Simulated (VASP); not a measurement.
Write the native input for VASP 6.6.1 that does the following.

| Item | Value |
| --- | --- |
| Task | single point |
| Functional | PBE |
| Potentials or basis | VASP PAW PBE potentials, release 64 (La) |
| Cutoff | 400 eV |
| k mesh | 9 × 9 × 10 |
| Occupations | gaussian, width 0.1 eV |
| Spin | no spin polarisation |
| Dipole correction | no |
| Further INCAR settings | ALGO = Normal; EDIFF = 1e-06; NBANDS = 12 |

The structure of La lies in POSCAR:

```
La
1.0
    4.9600000000      0.0000000000      0.0000000000
   -2.4800000000      4.2954860028      0.0000000000
    0.0000000000      0.0000000000      3.6500000000
La
1
Direct
    0.0000000000      0.0000000000      0.0000000000
```

One way to write it, as run:

INCAR

```
SYSTEM = La
  PREC = Accurate
  ENCUT = 400
  EDIFF = 1E-6
  ISMEAR = 0
  SIGMA = 0.1
  LREAL = .FALSE.
  LASPH = .TRUE.
  NELM = 200
  ALGO = Normal
  ISIF = 2
  LWAVE = .FALSE.
  LCHARG = .TRUE.
  GGA = PE
  LELF = .TRUE.
  LVHAR = .TRUE.
  NBANDS = 12
  GGA_COMPAT = .FALSE.
  LMAXMIX = 6
```

KPOINTS

```
regular mesh
0
G
  9 9 10
  0 0 0
```

Potentials or basis: VASP PAW PBE potentials, release 64 (La).

The run is started by

```sh
$ cat potpaw_PBE.64/La/POTCAR > POTCAR
$ mpirun -np 1 vasp_std > vasp.out
```

Results of the run:

```
Pressure               : -4.9 GPa
Band gap on the k mesh : zero (an odd number of electrons rules out a gap without spin polarisation)
```

Caveat: spin-orbit coupling is left out, which moves the levels of the heavy elements.

It took 37 s on 1 thread of AMD EPYC 7R13 Processor (Zen 3) (shared host), peak memory 0.17 GiB.
